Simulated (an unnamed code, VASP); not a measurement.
**B in VASP and in the unnamed code**

```
B
1.0
     2.20349    0.00000    0.00000
    -1.10175    1.90828    0.00000
     0.00000    0.00000    7.10670
B
4
Direct
  0.00000 0.00000 0.00000
  0.00000 0.00000 0.50000
  0.33333 0.66667 0.75000
  0.66667 0.33333 0.25000
```

Alike in both runs: task relaxation of cell and atoms; functional r2SCAN; k mesh 9 × 9 × 4; occupations gaussian, width 0.1 eV; no spin polarisation.

```csv
,VASP,unnamed code
version,VASP 6.6.1,unnamed code
potentials or method,"VASP PAW PBE potentials, release 64 (B), cutoff 600 eV","scalar-relativistic, plane waves, PAW"
valence electrons in the cell,12,12
```

|  | VASP | unnamed code | unnamed code less VASP |
| --- | --- | --- | --- |
| gap on the k mesh at the Fermi level, each at its own relaxed structure (eV) | none | none | - |
| relaxed volume (Å³/atom) | 5.90 | 5.90 | +0.004 |
| relaxed length of the cell vector where the two differ most in proportion (Å) | 2.090 | 2.090 | +0.0006 |

VASP's potentials were made for PBE, not for r2SCAN. A gap of «none» marks a metal or a gap that the smearing closes.

The k mesh is coarse, so the values compare programs but aren't converged. Noted on VASP's run: the volume moved by over 15 %.
